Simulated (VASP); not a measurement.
Runs of VASP 6.6.1 on Re. Symmetry: P6_3/mmc, No. 194, hexagonal system. The conventional cell has a = 2.765 Å, b = 2.765 Å, c = 4.474 Å, α = 90.00°, β = 90.00°, γ = 120.00°. Re (site symmetry -6m2) has 12 Re at 2.75 to 2.77 Å within 3.6 Å. 

```csv
level,smearing,gap on the mesh (eV),pressure (GPa)
PBE,methfessel-paxton 0.027 eV,none,(a)
PBE,methfessel-paxton 0.1 eV,none,3.1
PBEsol+D3(BJ),fermi-dirac 0.136057 eV,none,-13.7
PBE,gaussian 0.1 eV,none,3.1
PBE,gaussian 0.096 eV,none,3.1
```

Alike in all rows: task single point; potentials or basis VASP PAW PBE potentials, release 64 (Re); no spin polarisation; cell as given; k mesh 9 × 9 × 6; cutoff (eV) 600.

Problem. Fill in the values left out.

Solution. (a) 3.0.

Caveats: spin-orbit coupling is left out, which moves the levels of the heavy elements; the cell stands under pressure (at least some runs); the cell stands under tension (at least some runs); the PAW data sets were made with another functional, which shifts forces and pressure a little (at least some runs).

A k mesh can miss the band edges, and the runs leave out spin-orbit coupling on Re.

A gap of «none» marks levels without a gap at the run's occupations.

Wall times with 2 atoms in the input: PBE single point (4 runs), 11 to 12 s each; PBEsol+D3(BJ) single point, 12 s. They ran on one MPI rank of AMD EPYC 9R45 (Zen 5). Launch command: `mpirun -np 1 vasp_std > vasp.out`. The times give a sense of scale, and aren't a controlled comparison. The hosts were shared, so the times are rough.
